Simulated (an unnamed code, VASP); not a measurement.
**CdSe: VASP beside the unnamed code**

File POSCAR:

```
CdSe
1.0
    4.0450432894      0.0000000000      0.0000000000
   -2.0225216447      3.5031102480      0.0000000000
    0.0000000000      0.0000000000      7.9218671398
Cd Se
2 2
Direct
    0.6666666667      0.3333333333      0.0000000000
    0.3333333333      0.6666666667      0.5000000000
    0.6666666667      0.3333333333      0.3750000000
    0.3333333333      0.6666666667      0.8750000000
```

Contents of INCAR.step1:

```
ALGO = Normal
EDIFF = 1E-4
ENCUT = 520
GGA = PE
ISMEAR = 0
LASPH = T
LCHARG = F
LREAL = F
LWAVE = T
NBANDS = 26
NELM = 80
PREC = Accurate
SIGMA = 0.05
```

File INCAR.step2:

```
ALGO = Normal
EDIFF = 1E-7
ENCUT = 520
ISIF = 2
ISMEAR = 0
ISTART = 1
LASPH = T
LCHARG = F
LMIXTAU = T
LREAL = F
LWAVE = F
METAGGA = R2SCAN
NBANDS = 26
NELM = 80
PREC = Accurate
SIGMA = 0.05
```

Contents of KPOINTS:

```
k-points
0
Gamma
  12 12 4
```

Input for the unnamed code:

```yaml
crystal:
  lattice:
    - [4.0450432894, 0.0, 0.0]
    - [-2.0225216447, 3.503110248, 0.0]
    - [0.0, 0.0, 7.9218671398]
  atoms:
    - { symbol: Cd, position: [0.6666666667, 0.3333333333, 0.0] }
    - { symbol: Cd, position: [0.3333333333, 0.6666666667, 0.5] }
    - { symbol: Se, position: [0.6666666667, 0.3333333333, 0.375] }
    - { symbol: Se, position: [0.3333333333, 0.6666666667, 0.875] }
basis:
  ecutwfc: 500
kpoints:
  mp_grid: { grid: [12, 12, 4] }
hamiltonian:
  xc: r2scan
scf:
  occupations: { method: gaussian, width: 0.05 }
output:
  forces: true
  stress: true
  eigenvalues: true
```

Alike in both runs: task single point; functional r2SCAN; k mesh 12 × 12 × 4; occupations gaussian, width 0.05 eV; no spin polarisation.

|  | VASP | unnamed code |
| --- | --- | --- |
| version | VASP 6.6.1 | unnamed code |
| potentials or method | VASP PAW PBE potentials, release 64 (Cd, Se) | scalar-relativistic, plane waves, PAW |
| plane-wave cutoff (eV) | 520 | 500 |
| valence electrons in the cell | 36 | 72 |

The unnamed code gave:

* gap on the k mesh at the Fermi level (eV): 0.74
* least direct gap on the mesh (eV): 0.74
* pressure (GPa): 4.1
* traceless stress, the component that is largest in VASP (GPa): -8.88
* rms of the force components (eV/Å): 0.472

Q: What did VASP give for the same quantities?

A: gap on the k mesh at the Fermi level (eV): 0.72; least direct gap on the mesh (eV): 0.72; pressure (GPa): 4.5; traceless stress, the component that is largest in VASP (GPa): -9.06; rms of the force components (eV/Å): 0.491.

VASP's potentials were made for PBE, not for r2SCAN. Atom by atom the forces differ by 0.019 eV/Å (rms over components). VASP's potentials hold 36 valence electrons a cell and the unnamed code's 72, so a difference there can come from the potentials and not from the codes.

Time and hardware:

- unnamed code: 62 s of wall time on 1 thread of an Intel Xeon Platinum 8259CL (Skylake/Cascade Lake), started by `dft run input.yaml --threads 1 --pin off --max-ram 2560MiB --backend cpu --events-out ev --progress --plain --runs-dir out`.

Each time is that of a single run on a shared host, so it is rough. A time includes anything else that the run computed. The unnamed code was a development build.
